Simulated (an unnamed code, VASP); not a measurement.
## CdF2 in VASP and in the unnamed code

```
CELL_PARAMETERS angstrom
0.00000 2.69400 2.69400
2.69400 0.00000 2.69400
2.69400 2.69400 0.00000
ATOMIC_POSITIONS crystal
Cd 0.00000 0.00000 0.00000
F 0.75000 0.75000 0.75000
F 0.25000 0.25000 0.25000
```

Alike in both runs: functional LDA; k mesh 9 × 9 × 9; occupations fermi-dirac, width 0.05 eV; no spin polarisation.

```csv
,VASP,unnamed code
version,VASP 6.6.1,unnamed code
potentials or method,"VASP PAW LDA potentials, release 64 (Cd, F)",unnamed-code PAW
plane-wave cutoff (eV),520,420
valence electrons in the cell,26,34
task,single point,band structure
```

VASP gave:

- gap on the k mesh at the Fermi level (eV): 2.83
- least direct gap on the mesh (eV): 3.28
- pressure (GPa): -4.7

Task: What did the unnamed code give for the same quantities?

Result: gap on the k mesh at the Fermi level (eV): 2.84; least direct gap on the mesh (eV): 3.29; pressure (GPa): -5.7.

LDA's correlation is that of Perdew and Zunger in VASP and of Perdew and Wang (1992) in the unnamed code. VASP's potentials hold 26 valence electrons a cell and the unnamed code's 34, so a difference there can come from the potentials and not from the codes.

Run times:

- unnamed code: 0.8 s of wall time on 2 threads of an AMD EPYC 9R45 (Zen 5), started by `dft run input.yaml --threads 2 --pin off --max-ram 5632MiB --backend cpu --events-out ev --progress --plain --runs-dir out`.

Each time is that of a single run on a host shared with other jobs, which can slow it. A time includes anything else that the run computed. The unnamed code was a development build. These times show the scale of the cost.
